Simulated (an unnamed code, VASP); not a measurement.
One calculation of NaF, two programs

INCAR

```
PREC = Accurate
ENCUT = 520
EDIFF = 1E-6
ISMEAR = 0
SIGMA = 0.01
LREAL = F
LASPH = T
NELM = 100
ALGO = Normal
ISIF = 2
LWAVE = F
LCHARG = T
GGA = PS
LELF = T
LVHAR = T
NBANDS = 14
```

Contents of KPOINTS:

```
Automatic mesh
0
Gamma
  10 10 10
```

File POSCAR:

```
NaF
1.0
    0.0000000000      2.3150981336      2.3150981336
    2.3150981336      0.0000000000      2.3150981336
    2.3150981336      2.3150981336      0.0000000000
Na F
1 1
Direct
   -0.0021597357     -0.0021597357     -0.0021597357
    0.5000000000      0.5000000000      0.5000000000
```

Input for the unnamed code:

```yaml
crystal:
  lattice:
    - [0.0, 2.31509813362, 2.31509813362]
    - [2.31509813362, 0.0, 2.31509813362]
    - [2.31509813362, 2.31509813362, 0.0]
  atoms:
    - { symbol: Na, position: [-0.002159735662, -0.002159735662, -0.002159735662] }
    - { symbol: F, position: [0.5, 0.5, 0.5] }
kpoints:
  mp_grid: { grid: [10, 10, 10] }
scf:
  occupations: { method: fixed }
  convergence: { dr2_threshold: 1.0e-10 }
hamiltonian:
  xc: pbesol
  pseudopotentials: { kind: all_electron, lapw: { basis_error: 0.0005 } }
output:
  forces: true
  stress: true
  eigenstates:
    kpoints:
      - [0.0, 0.0, 0.0]
      - [-0.5, 0.0, -0.5]
      - [0.0, -0.5, -0.5]
      - [-0.5, -0.5, 0.0]
      - [-0.5, 0.0, 0.0]
      - [0.0, -0.5, 0.0]
      - [0.0, 0.0, -0.5]
      - [-0.5, -0.5, -0.5]
  eigenvalues: true
```

Change from the starting cell: atom 1 moved by [-0.01, -0.01, -0.01] A.

Alike in both runs: task single point; functional PBEsol; k mesh 10 × 10 × 10; no spin polarisation.

|  | VASP | unnamed code |
| --- | --- | --- |
| version | VASP 6.6.1 | unnamed code |
| potentials or method | VASP PAW PBE potentials, release 64 (Na_pv, F), cutoff 520 eV | all-electron LAPW, scalar-relativistic |
| occupations | gaussian, width 0.01 eV | fixed |

|  | VASP | unnamed code | unnamed code less VASP |
| --- | --- | --- | --- |
| gap on the k mesh at the Fermi level (eV) | 6.17 | 6.18 | +0.011 |
| pressure (GPa) | -0.1 | 0.0 | +0.10 |
| rms of the force components (eV/Å) | 0.023 | 0.022 | -0.0008 |

VASP's potentials were made for PBE, not for PBEsol. Atom by atom the forces differ by 0.001 eV/Å (rms over components). The unnamed code ran all-electron here, and VASP with PAW potentials.

Run times:

|  | unnamed code | VASP |
| --- | --- | --- |
| wall time | 10 s | not given |
| run on | 1 thread | 1 core |
| processor | Intel Xeon 6975P-C (Granite Rapids) | Intel Xeon 8481C |
| launch command | `dft run input.yaml --threads 1 --pin off --max-ram 3072MiB --backend cpu --events-out ev --progress --plain --runs-dir out` | `mpirun -np 1 vasp_std > vasp.out` |

Each run was timed once on a shared host, so it is rough. A time includes anything else that the run computed. The unnamed code was a development build.
